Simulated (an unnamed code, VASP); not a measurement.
**One calculation of CaSe, two programs**

```
CELL_PARAMETERS angstrom
3.50162 0.00000 0.00000
0.00000 3.50162 0.00000
0.00000 0.00000 4.40902
ATOMIC_POSITIONS crystal
Ca 0.50000 0.50000 0.52335
Se 0.50000 0.50000 0.98731
```

Alike in both runs: task single point; functional PBE; k mesh 6 × 6 × 4; occupations gaussian, width 0.1 eV; no spin polarisation.

```csv
,VASP,unnamed code
version,VASP 6.6.1,unnamed code
potentials or method,"VASP PAW PBE potentials, release 64 (Ca_sv, Se)","scalar-relativistic, plane waves, PAW"
plane-wave cutoff (eV),520,420
valence electrons in the cell,16,26
```

|  | VASP | unnamed code | unnamed code less VASP |
| --- | --- | --- | --- |
| gap on the k mesh at the Fermi level (eV) | none | none | - |
| rms of the force components (eV/Å) | 4.591 | 4.514 | -0.0774 |

Atom by atom the forces differ by 0.077 eV/Å (rms over components). A gap of «none» marks a metal or a gap that the smearing closes. With one functional, cell and mesh, what is left measures potentials, basis and numerics. VASP's potentials hold 16 valence electrons a cell and the unnamed code's 26, so a difference there can come from the potentials and not from the codes.

How long it took:

- unnamed code: 2.6 s of wall time on 1 thread of an Arm Neoverse V1, started by `dft run input.yaml --threads 1 --pin off --max-ram 2048MiB --backend cpu --events-out ev --progress --plain --runs-dir out`.

Each run was timed once on a host shared with other jobs, which can slow it. A time includes anything else that the run computed. The unnamed code was a development build. These times show the scale of the cost.
